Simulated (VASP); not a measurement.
BN: relaxation of cell and atoms with PBE

Crystal: BN.

```xyz
4
Lattice="2.5121 0.0000 0.0000 -1.2561 2.1756 0.0000 0.0000 0.0000 7.8552" Properties=species:S:1:pos:R:3 pbc="T T T"
B     0.0000    0.0000    3.9276
B     0.0000    1.4504    0.0000
N     0.0000    1.4504    3.9276
N     1.2561    0.7252    0.0000
```

```yaml
Program: VASP 6.6.1
Task: relaxation of cell and atoms
Functional: PBE
Potentials_or_basis: VASP PAW PBE potentials, release 64 (B_h, N_h)
Cutoff: 1330 eV
k_mesh: 12 × 12 × 4
Occupations: gaussian, width 0.02 eV
Spin: no spin polarisation
Dipole_correction: no
Further_INCAR_settings: ALGO = Normal; EDIFF = 1e-07; IBRION = 2; EDIFFG = -0.01; NSW = 100; ISIF = 3
```

| Item | Value |
| --- | --- |
| Relaxed volume | 10.73 Å³/atom |
| Relaxed cell | a = 2.511 Å, b = 2.511 Å, c = 7.856 Å, α = 90.00°, β = 90.00°, γ = 120.00° |
| Space group after relaxing (to 0.1 Å) | P-6m2 (No. 187) |
| Energy gained by relaxing | 0.0 meV/atom |
| Ionic steps | 3 |
| Pressure after relaxing | 0.0 GPa |
| Band gap on the k mesh | 4.53 eV (least direct gap 4.63 eV) |

Final structure:
```
B N
1.0
     2.51136    0.00000    0.00000
    -1.25568    2.17490    0.00000
     0.00000    0.00000    7.85608
B N
2 2
Cartesian
  0.0000 0.0000 3.9280
  0.0000 1.4499 0.0000
  0.0000 1.4499 3.9280
  1.2557 0.7250 0.0000
```

Levels at points of the mesh, in eV from the valence-band top:
```csv
k point,band 4,band 5,band 6,band 7,band 8,band 9,band 10,band 11,band 12
"(0.00, 0.00, 0.00)",-4.76,-1.37,-1.37,-1.35,-1.35,4.53,8.35,10.76,11.51
"(0.50, 0.00, 0.00)",-8.84,-4.14,-4.12,-1.03,-0.81,4.54,5.08,9.54,9.72
"(0.00, 0.00, 0.50)",-5.22,-1.37,-1.37,-1.35,-1.35,6.05,6.06,11.52,11.53
"(0.50, 0.00, 0.50)",-8.85,-4.14,-4.12,-0.92,-0.90,4.74,4.75,9.72,9.74
```

Wall time 4.4 min on 1 thread of Intel(R) Xeon(R) Platinum 8259CL CPU @ 2.50GHz (Skylake/Cascade Lake), with other jobs on the host, peak memory 0.35 GiB.

Caveat: this functional lacks dispersion, which binds layers or chains, so the pressure and a relaxed spacing across them are unreliable. A k mesh can miss the band edges.
